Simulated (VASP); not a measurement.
Write the native input for VASP 6.6.1 that does the following.

```
Task                   : relaxation of cell and atoms
Functional             : PBE
Potentials or basis    : VASP PAW PBE potentials, release 64 (Cr_pv)
Cutoff                 : 500 eV
k mesh                 : 14 × 14 × 14
Occupations            : gaussian, width 0.1 eV
Spin                   : collinear spin, antiferromagnetic start
Starting moments       : [3.91, -3.91] μB
Hubbard terms          : Cr d U = 2.0 eV
Dipole correction      : no
Further INCAR settings : ALGO = Normal; EDIFF = 1e-07; IBRION = 2; EDIFFG = -0.002; NSW = 100; ISIF = 3
```

The structure of Cr lies in POSCAR:

```
Cr
1.0
    3.1810259024      0.0000000000      0.0000000000
    0.0000000000      3.1810259024      0.0000000000
    0.0000000000      0.0000000000      3.1810259024
Cr
2
Direct
    0.0000000000      0.0000000000      0.0000000000
    0.5000000000      0.5000000000      0.5000000000
```

The input as run:

INCAR

```
SYSTEM = Cr
PREC     = Accurate       ! precision mode
ENCUT    = 500            ! plane-wave cutoff, eV
EDIFF    = 1E-7           ! SCF threshold, eV
ISMEAR   = 0              ! smearing method
SIGMA    = 0.1            ! smearing width, eV
LREAL    = .FALSE.        ! projectors in reciprocal space
LASPH    = .TRUE.         ! aspherical terms in the spheres
NELM     = 200            ! most SCF steps
ALGO     = Normal         ! electronic algorithm
ISIF     = 3              ! what is computed and relaxed
LWAVE    = .FALSE.        ! write WAVECAR
LCHARG   = .FALSE.        ! write CHGCAR
ISPIN    = 2              ! spin polarisation
MAGMOM   = 3.91 -3.91     ! initial moments
LORBIT   = 11             ! projections on sites
LMAXMIX  = 4              ! l up to which the mixer works
LDAU     = .TRUE.         ! DFT+U
LDAUTYPE = 2            
LDAUL    = 2              ! shell
LDAUU    = 2              ! U, eV
LDAUJ    = 0            
LDAUPRINT= 1            
GGA      = PE             ! functional
IBRION   = 2              ! ionic algorithm
NSW      = 100            ! ionic steps
EDIFFG   = -0.002         ! ionic threshold
GGA_COMPAT= .FALSE.      
NELMIN   = 4
```

KPOINTS

```
regular mesh
0
G
  14 14 14
  0 0 0
```

Potentials or basis: VASP PAW PBE potentials, release 64 (Cr_pv).

The run is started by

```bash
$ cat potpaw_PBE.64/Cr_pv/POTCAR > POTCAR
$ mpirun -np 1 vasp_std > vasp.out
```

It gave:

```
Relaxed volume                                        : 14.64 Å³/atom
Relaxed cell                                          : a = 3.082 Å, b = 3.082 Å, c = 3.082 Å, α = 90.00°, β = 90.00°, γ = 90.00°
Space group after relaxing (to 0.1 Å)                 : Im-3m (No. 229)
Energy gained by relaxing                             : 32.4 meV/atom
Ionic steps                                           : 3
Pressure after relaxing                               : 0.0 GPa
Band gap on the k mesh                                : zero (filled and empty bands overlap)
Net moment                                            : 0.00 μB per cell
Site moments                                          : Cr +3.26, -3.26 μB
Valence electrons inside the program's atomic spheres : Cr 10.70
```

Caveat: the antiferromagnetic order is the one typed at the start, and another may lie lower; the U is typed as a test and isn't derived for this compound.

Run time: 5.1 min on 1 thread of Intel Xeon 8259CL, on a shared host, peak memory 0.21 GiB.
